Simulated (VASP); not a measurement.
## Ag: single point with PBE

The system is Ag.

```
Ag
1.0
     0.00000    2.07708    2.07708
     2.07708    0.00000    2.07708
     2.07708    2.07708    0.00000
Ag
1
Direct
  0.00000 0.00000 0.00000
```

```yaml
Program: VASP 6.6.1
Task: single point
Functional: PBE
Potentials_or_basis: VASP PAW PBE potentials, release 64 (Ag)
Cutoff: 500 eV
k_mesh: 8 × 8 × 8
Occupations: gaussian, width 0.05 eV
Spin: no spin polarisation
Dipole_correction: no
Further_INCAR_settings: ALGO = Normal; EDIFF = 1e-06; NBANDS = 12
```

```yaml
Pressure: 0.1 GPa
Band_gap_on_the_k_mesh: zero (an odd number of electrons rules out a gap without spin polarisation)
```

Levels at points of the mesh, in eV from the Fermi level:
| k point | band 2 | band 3 | band 4 | band 5 | band 6 | band 7 | band 8 | band 9 | band 10 | band 11 |
| --- | --- | --- | --- | --- | --- | --- | --- | --- | --- | --- |
| (0.00, 0.00, 0.00) | -4.37 | -4.37 | -4.37 | -3.43 | -3.43 | 16.16 | 19.44 | 19.44 | 19.44 | 24.13 |
| (0.50, 0.00, 0.00) | -4.39 | -4.39 | -2.70 | -2.70 | -0.01 | 3.59 | 15.38 | 17.61 | 17.61 | 22.40 |
| (0.50, 0.50, 0.00) | -5.75 | -2.73 | -2.51 | -2.51 | 1.90 | 6.62 | 10.66 | 10.66 | 16.85 | 16.86 |

Wall time 4.1 s on 1 thread of Intel Xeon 8481C (shared host), peak memory 0.14 GiB.
